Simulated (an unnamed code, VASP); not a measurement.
## C in VASP and in the unnamed code

```
C
1.0
     2.52371    0.00000    0.00000
    -1.26186    2.18560    0.00000
     0.00000    0.00000    4.15958
C
4
Direct
  0.33333 0.66667 0.99968
  0.66667 0.33333 0.49968
  0.33333 0.66667 0.37432
  0.66667 0.33333 0.87432
```

Change from the starting cell: strained cell.

Alike in both runs: functional PBEsol; k mesh 9 × 9 × 6; occupations gaussian, width 0.02 eV; no spin polarisation.

The unnamed code relaxed the structure, and its values are those at the end. VASP's run is a single point on that final structure, the one shown.

```csv
,VASP,unnamed code
version,VASP 6.6.1,unnamed code
potentials or method,"VASP PAW PBE potentials, release 64 (C)","scalar-relativistic, plane waves, PAW"
plane-wave cutoff (eV),600,420
valence electrons in the cell,16,16
```

The unnamed code gave:

```
gap on the k mesh at the Fermi level (eV) : 3.15
least direct gap on the mesh (eV)         : 4.78
pressure (GPa)                            : -8.4
```

Q: Estimate VASP's values.

A: gap on the k mesh at the Fermi level (eV): 3.14; least direct gap on the mesh (eV): 4.77; pressure (GPa): -8.0.

VASP's potentials were made for PBE, not for PBEsol, and the unnamed code warns of the same on its side. With one functional, cell and mesh, what is left measures potentials, basis and numerics. The unnamed code's warnings: stress scf threshold loose.

Time and hardware:

|  | VASP | unnamed code |
| --- | --- | --- |
| wall time | not given | 0.53 s |
| run on | 1 core | 8 threads |
| processor | Intel Xeon 8259CL | Arm Neoverse V1 |
| launch command | `mpirun -np 1 vasp_std > vasp.out` | `dft run input.yaml --threads 8 --pin off --max-ram 22528MiB --backend cpu --events-out ev --progress --plain --runs-dir out` |

Each time is that of a single run on a shared host, so it is rough. The unnamed code's time covers its whole relaxation, of 2 steps. The unnamed code was a development build.
